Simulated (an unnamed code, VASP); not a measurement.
# Two plane-wave programs on Nb4N

```xyz
5
Lattice="3.3111 0.0000 0.0000 0.0000 3.3111 0.0000 0.0000 0.0000 21.7993" Properties=species:S:1:pos:R:3 pbc="T T T"
Nb    1.6556    1.6556    4.0000
Nb    0.0000    0.0000    5.6556
Nb    1.6556    1.6556    7.2742
Nb    0.0000    0.0000    8.7993
N     1.2417    1.2417   10.2493
```

Alike in both runs: task single point; functional PBE; k mesh 8 × 8 × 1; occupations gaussian, width 0.1 eV; collinear spin.

|  | VASP | unnamed code |
| --- | --- | --- |
| version | VASP 6.6.1 | unnamed code |
| potentials or method | VASP PAW PBE potentials, release 64 (Nb_sv, N) | scalar-relativistic, plane waves, PAW |
| plane-wave cutoff (eV) | 520 | 420 |
| valence electrons in the cell | 57 | 57 |

VASP gave:

| Quantity | Value |
| --- | --- |
| gap on the k mesh at the Fermi level (eV) | none |
| rms of the force components (eV/Å) | 2.049 |
| net moment per atom (μB) | 0.00 |

Question: Estimate the unnamed code's values.

Answer: gap on the k mesh at the Fermi level (eV): none; rms of the force components (eV/Å): 2.052; net moment per atom (μB): 0.00.

Atom by atom the forces differ by 0.006 eV/Å (rms over components). A gap of «none» marks a metal or a gap that the smearing closes. The unnamed code's warnings: seeded moment not kept.

Cost of the runs:

|  | VASP | unnamed code |
| --- | --- | --- |
| wall time | not given | 81 s |
| run on | 1 core | 1 thread |
| processor | Intel Xeon 8259CL | Arm Neoverse V1 |
| launch command | `mpirun -np 1 vasp_std > vasp.out` | `dft run input.yaml --threads 1 --pin off --max-ram 3072MiB --backend cpu --events-out ev --progress --plain --runs-dir out` |

Each time is that of a single run on a shared host, so it is rough. A time includes anything else that the run computed. The unnamed code was a development build. These times show the scale of the cost.
